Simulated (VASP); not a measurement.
# Cu (Im-3m) in VASP: single point with PBEsol

Aim: the single point of Cu with PBEsol.

All numbers are computed with VASP 6.6.1; they aren't measurements. Logs are shortened: lines on timing, memory, paths and dates and some standing lists are left out, and cuts for length are marked.

## Step 1: The cell of the first run

Symmetry: Im-3m, No. 229, cubic system. The conventional cell has a = 2.817 Å, b = 2.817 Å, c = 2.817 Å, α = 90.00°, β = 90.00°, γ = 90.00°. Cu (site symmetry m-3m) has 14 Cu at 2.44 to 2.82 Å within 3.2 Å.

This isn't the form of Cu at room conditions, which is fcc.

## Step 2: Single point, PBEsol

Contents of INCAR:

```
PREC     = Accurate       # precision mode
ENCUT    = 600            # plane-wave cutoff, eV
EDIFF    = 1E-6           # SCF threshold, eV
ISMEAR   = 0              # smearing method
SIGMA    = 0.1            # smearing width, eV
LREAL    = F              # projectors in reciprocal space
LASPH    = T              # aspherical terms in the spheres
NELM     = 120            # most SCF steps
ALGO     = Normal         # electronic algorithm
ISIF     = 2              # what is computed and relaxed
LWAVE    = F              # write WAVECAR
LCHARG   = F              # write CHGCAR
GGA      = PS             # functional
NBANDS   = 12             # bands
GGA_COMPAT= F
```

Contents of KPOINTS:

```
regular mesh
0
Gamma
  20 20 20
```

Contents of POSCAR:

```
Cu
1.0
    1.4086447414      1.4086447414      1.4086447414
   -1.4086447414      1.4086447414      1.4086447414
   -1.4086447414     -1.4086447414      1.4086447414
Cu
1
Direct
    0.0000000000      0.0000000000      0.0000000000
```

Potentials or basis: VASP PAW PBE potentials, release 64 (Cu).

Run with:

```bash
$ cat potpaw_PBE.64/Cu/POTCAR > POTCAR
$ mpirun -np 1 vasp_std > vasp.out
```

OUTCAR:

```text
PREC = Accurate
   ENCUT = 600
   EDIFF = 1E-6
   ISMEAR = 0
   LREAL = F
   LASPH = T
   NELM = 120
   ISIF = 2
   GGA = PS

 ion  position               nearest neighbor table
   1  0.000  0.000  0.000-

  LATTYP: Found a body centered cubic cell.
 ALAT       =     2.8172894828

  Lattice vectors:

 A1 = (   1.4086447414,  -1.4086447414,  -1.4086447414)
 A2 = (   1.4086447414,   1.4086447414,   1.4086447414)
 A3 = (  -1.4086447414,  -1.4086447414,   1.4086447414)

Analysis of symmetry for initial positions (statically):
=====================================================================
 Subroutine PRICEL returns:
 Original cell was already a primitive cell.

 Routine SETGRP: Setting up the symmetry group for a
 body centered cubic supercell.

 Subroutine GETGRP returns: Found 48 space group operations
 (whereof 48 operations were pure point group operations)
 out of a pool of 48 trial point group operations.

The static configuration has the point symmetry O_h .

Analysis of symmetry for dynamics (positions and initial velocities):
=====================================================================
 Subroutine PRICEL returns:
 Original cell was already a primitive cell.

 Routine SETGRP: Setting up the symmetry group for a
 body centered cubic supercell.

 Subroutine GETGRP returns: Found 48 space group operations
 (whereof 48 operations were pure point group operations)
 out of a pool of 48 trial point group operations.

The dynamic configuration has the point symmetry O_h .

 Subroutine INISYM returns: Found 48 space group operations
 (whereof 48 operations are pure point group operations),
 and found     1 'primitive' translations

----------------------------------------------------------------------------------------

                                     Primitive cell

  volume of cell :      11.1806

  direct lattice vectors                    reciprocal lattice vectors
     1.408644741  1.408644741  1.408644741     0.354951100  0.000000000  0.354951100
    -1.408644741  1.408644741  1.408644741    -0.354951100  0.354951100  0.000000000
    -1.408644741 -1.408644741  1.408644741     0.000000000 -0.354951100  0.354951100

  length of vectors
     2.439844262  2.439844262  2.439844262     0.501976659  0.501976659  0.501976659

  position of ions in fractional coordinates (direct lattice)
     0.000000000  0.000000000  0.000000000

  ion indices of the primitive-cell ions
   primitive index   ion index
                 1           1

----------------------------------------------------------------------------------------

 KPOINTS: regular mesh

Automatic generation of k-mesh.
 Grid dimensions read from file:
 generate k-points for:   20   20   20

 Generating k-lattice:

  Cartesian coordinates                     Fractional coordinates (reciprocal lattice)
     0.017747555  0.000000000  0.017747555     0.050000000  0.000000000  0.000000000
    -0.017747555  0.017747555  0.000000000     0.000000000  0.050000000  0.000000000
     0.000000000 -0.017747555  0.017747555     0.000000000  0.000000000  0.050000000

  Length of vectors
     0.025098833  0.025098833  0.025098833

  Shift w.r.t. Gamma in fractional coordinates (k-lattice)
     0.000000000  0.000000000  0.000000000

 Subroutine IBZKPT returns following result:
 ===========================================

 Found    256 irreducible k-points:

 Following reciprocal coordinates:
            Coordinates               Weight
  0.000000  0.000000  0.000000      1.000000
  0.050000  0.000000  0.000000     12.000000
  0.100000  0.000000  0.000000     12.000000
  0.150000  0.000000  0.000000     12.000000
  0.200000  0.000000  0.000000     12.000000
  0.250000  0.000000  0.000000     12.000000
[... 16 lines left out ...]
  0.300000  0.100000  0.000000     48.000000
  0.350000  0.100000  0.000000     48.000000
 [... further k-points ...]
   k-points           NKPTS =    256   k-points in BZ     NKDIM =    256   number of bands    NBANDS=     12
   number of dos      NEDOS =    301   number of ions     NIONS =      1
   total plane-waves  NPLWV =   8000
   dimension x,y,z NGX =    20 NGY =   20 NGZ =   20
   dimension x,y,z NGXF=    40 NGYF=   40 NGZF=   40
   ions per type =               1
   NGX,Y,Z   is equivalent  to a cutoff of  13.63, 13.63, 13.63 a.u.
   NGXF,Y,Z  is equivalent  to a cutoff of  27.26, 27.26, 27.26 a.u.
 SYSTEM =  unknown system
   PREC   = accura    normal or accurate (medium, high low for compatibility)
   ISTART =      0    job   : 0-new  1-cont  2-samecut
   ICHARG =      2    charge: 1-file 2-atom 10-const
   ISPIN  =      1    spin polarized calculation?
   LNONCOLLINEAR =      F non collinear calculations
   LSORBIT =      F    spin-orbit coupling
   LASPH  =      T    aspherical Exc in radial PAW
   ENCUT  =  600.0 eV  44.10 Ry    6.64 a.u.   4.87  4.87  4.87*2*pi/ulx,y,z
   NELM   =    120;   NELMIN=  2; NELMDL= -5     # of ELM steps
   EDIFF  = 0.1E-05   stopping-criterion for ELM
   LREAL  =      F    real-space projection
   EDIFFG = 0.1E-04   stopping-criterion for IOM
   NSW    =      0    number of steps for IOM
   IBRION =     -1    ionic relax: 0-MD 1-quasi-New 2-CG
   NFREE  =      0    steps in history (QN), initial steepest desc. (CG)
   ISIF   =      2    stress and relaxation
   ISYM   =      2    0-nonsym 1-usesym 2-fastsym
   POTIM  = 0.5000    time-step for ionic-motion
   TEBEG  =    0.0;   TEEND  =   0.0 temperature during run
   PSTRESS=    0.0 pullay stress
   NELECT =      11.0000    total number of electrons
   NUPDOWN=      -1.0000    fix difference up-down
   EMIN   =  10.00;   EMAX   =-10.00  energy-range for DOS
   EFERMI =   0.00;   METHOD = LEGACY
   ISMEAR =     0;   SIGMA  =   0.10  broadening in eV -4-tet -1-fermi 0-gaus
   EFERMI_NEDOS =   21; number of points for ismear=-14 and -15
   IALGO  =     38    algorithm
   IMIX   =      4    mixing-type and parameters
     AMIX     =   0.40;   BMIX     =  1.00
     AMIX_MAG =   1.60;   BMIX_MAG =  1.00
  volume/ion in A,a.u.               =      11.18        75.45
  Fermi-wavevector in a.u.,A,eV,Ry     =   1.628237  3.076922 36.071158  2.651155
  Thomas-Fermi vector in A             =   2.720901
   LORBIT       =      0    0 simple, 1 ext, 2 COOP (PROOUT), +10 PAW based schemes
   GGA     = PS    functional components
   LHFCALC =     F    Hartree Fock is set to
   AEXX    =    0.0000 exact exchange contribution
   IVDW    =     0    specifies the selected vdW correction
   LEPSILON=     F    determine dielectric tensor
   LRPA    =     F    only Hartree local field effects (RPA)
 non-spin polarized calculation
 Gauss-broadening in eV      SIGMA  =   0.10
  energy-cutoff  :      600.00
  volume of cell :       11.18
 maximum number of plane-waves:       386
   NGX =  9   NGY =  9   NGZ =  9

 number of electron      10.9999992 magnetization

 Free energy of the ion-electron system (eV)
  ---------------------------------------------------
  ext. energy  EPLUGINS =         0.00000000
  ---------------------------------------------------
  free energy    TOTEN  =        -4.26592347 eV

  energy without entropy =       -4.26319977  energy(sigma->0) =       -4.26456162

 E-fermi :   8.0982     XC(G=0): -13.2330

 val. band max:        8.0798848130   @ k =   0.1000   0.5000   0.1000
 cond. band min:       8.0983578240   @ k =   0.4500   0.2500   0.1000
 fundamental gap:      0.0184730110
 Fermi energy:         8.0981945254

 k-point     1 :       0.0000    0.0000    0.0000
  band No.  band energies     occupation
      1      -1.7127      2.00000
      2       4.8085      2.00000
      3       4.8085      2.00000
      4       4.8085      2.00000
      5       5.9164      2.00000
      6       5.9164      2.00000
      7      33.6741      0.00000
      8      33.6741      0.00000
      9      33.6741      0.00000
     10      37.8052      0.00000
     11      37.8064      0.00000
     12      37.8572      0.00000

 k-point     2 :       0.0500    0.0000    0.0000
  band No.  band energies     occupation
      1      -1.6123      2.00000
      2       4.7886      2.00000
      3       4.8076      2.00000
      4       4.8487      2.00000
      5       5.8965      2.00000
      6       5.9178      2.00000
      7      32.5906      0.00000
      8      33.4249      0.00000
      9      33.4383      0.00000
     10      36.3538      0.00000
     11      36.4324      0.00000
     12      36.5573      0.00000

 k-point     3 :       0.1000    0.0000    0.0000
  band No.  band energies     occupation
      1      -1.3139      2.00000
      2       4.7313      2.00000
      3       4.8014      2.00000
      4       4.9670      2.00000
      5       5.8457      2.00000
      6       5.9226      2.00000
      7      30.2200      0.00000
      8      32.5588      0.00000
      9      32.8954      0.00000
     10      34.5687      0.00000
     11      35.4221      0.00000
     12      36.1576      0.00000
[... 286 lines left out ...]
 k-point    23 :       0.3000    0.1000    0.0000
  band No.  band energies     occupation
      1       0.8683      2.00000
      2       4.4226      2.00000
      3       4.5905      2.00000
      4       5.6921      2.00000
      5       5.8658      2.00000
      6       6.0237      2.00000
      7      22.3236      0.00000
      8      25.6958      0.00000
      9      28.9823      0.00000
     10      32.8092      0.00000
     11      36.2619      0.00000
     12      37.3378      0.00000

 k-point    24 :       0.3500    0.1000    0.0000
  band No.  band energies     occupation
      1       1.6693      2.00000
      2       4.3044      2.00000
      3       4.6232      2.00000
      4       5.7232      2.00000
      5       6.0200      2.00000
      6       6.2632      2.00000
      7      19.7895      0.00000
      8      24.8104      0.00000
      9      27.9605      0.00000
     10      32.4190      0.00000
     11      36.1754      0.00000
     12      38.0074      0.00000

 [... further k-points ...]
[... 5 lines left out ...]
  --------------------------------------------------------------------------------------
  -------------------------------------------------------------------------------------
  Total        0.2415837      0.2415837      0.2415837      0.0000000      0.0000000      0.0000000
  in kB       34.6189353     34.6189353     34.6189353      0.0000000      0.0000000      0.0000000
  external PRESSURE =      34.6189353 kB  Pullay stress =       0.0000000 kB

 VOLUME and BASIS-vectors are now :
 -----------------------------------------------------------------------------
  energy-cutoff  :      600.00
  volume of cell :       11.18
      direct lattice vectors                 reciprocal lattice vectors
     1.408644741  1.408644741  1.408644741     0.354951100  0.000000000  0.354951100
    -1.408644741  1.408644741  1.408644741    -0.354951100  0.354951100  0.000000000
    -1.408644741 -1.408644741  1.408644741     0.000000000 -0.354951100  0.354951100

 POSITION                                       TOTAL-FORCE (eV/Angst)
 -----------------------------------------------------------------------------------
      0.00000      0.00000      0.00000        -0.000000     -0.000000     -0.000000
 -----------------------------------------------------------------------------------
    total drift:                               -0.000000      0.000000      0.000000

  FREE ENERGIE OF THE ION-ELECTRON SYSTEM (eV)
  ---------------------------------------------------
  free  energy   TOTEN  =        -4.2659234708 eV

  energy  without entropy=       -4.2631997658  energy(sigma->0) =       -4.26456162
```

Wall time 46 s (1 thread of Intel Xeon 8481C, shared host); peak memory 0.15 GiB.

Results:

| Item | Value |
| --- | --- |
| Free energy | -4.2659 eV |
| Pressure | 3.5 GPa |
| Band gap on the k mesh | zero (an odd number of electrons rules out a gap without spin polarisation) |

Levels at points of the mesh, in eV from the Fermi level:
| k point | band 1 | band 2 | band 3 | band 4 | band 5 | band 6 | band 7 | band 8 | band 9 | band 10 |
| --- | --- | --- | --- | --- | --- | --- | --- | --- | --- | --- |
| (0.00, 0.00, 0.00) | -9.81 | -3.29 | -3.29 | -3.29 | -2.18 | -2.18 | 25.58 | 25.58 | 25.58 | 29.71 |
| (0.50, 0.00, 0.00) | -5.37 | -4.07 | -2.23 | -2.06 | -1.39 | -0.77 | 4.63 | 17.92 | 18.19 | 22.00 |
| (0.50, 0.50, 0.50) | -4.96 | -4.96 | -1.57 | -1.57 | -1.57 | 8.40 | 8.40 | 8.40 | 14.01 | 14.01 |

Caveat: the cell stands under pressure; the PAW data sets were made with another functional, which shifts forces and pressure a little.
